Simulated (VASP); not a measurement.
A run of VASP 6.6.1:

The input INCAR:

```
PREC = Accurate ; ENCUT = 600
EDIFF = 1E-6 ; ISMEAR = 0
SIGMA = 0.01 ; LREAL = False
LASPH = True ; NELM = 120
ALGO = Normal ; ISIF = 2
LWAVE = False ; LCHARG = False
GGA = PS ; NBANDS = 15
GGA_COMPAT = False
```

KPOINTS

```
Automatic mesh
0
Gamma
  6 6 4
```

POSCAR

```
MgI2
1.0
    4.1713352720      0.0000000000      0.0000000000
   -2.0856676360      3.6124823133      0.0000000000
    0.0000000000      0.0000000000      6.9798171712
Mg I
1 2
Direct
    0.0000000000      0.0000000000      0.0000000000
    0.3333333333      0.6666666667      0.2376775554
    0.6666666667      0.3333333333      0.7623224446
```

Potentials or basis: VASP PAW PBE potentials, release 64 (Mg, I).

The run is started by

```sh
$ cat potpaw_PBE.64/Mg/POTCAR potpaw_PBE.64/I/POTCAR > POTCAR
$ mpirun -np 1 vasp_std > vasp.out
```

Hardware: 1 thread of Intel(R) Xeon(R) Processor (Emerald Rapids), on a shared host.

Task: How long does it take, and how much memory?

Result: It took 39 s on 1 thread of Intel(R) Xeon(R) Processor (Emerald Rapids), with other jobs on the host, peak memory 0.26 GiB. Counts: scf iterations 12, k points 24.
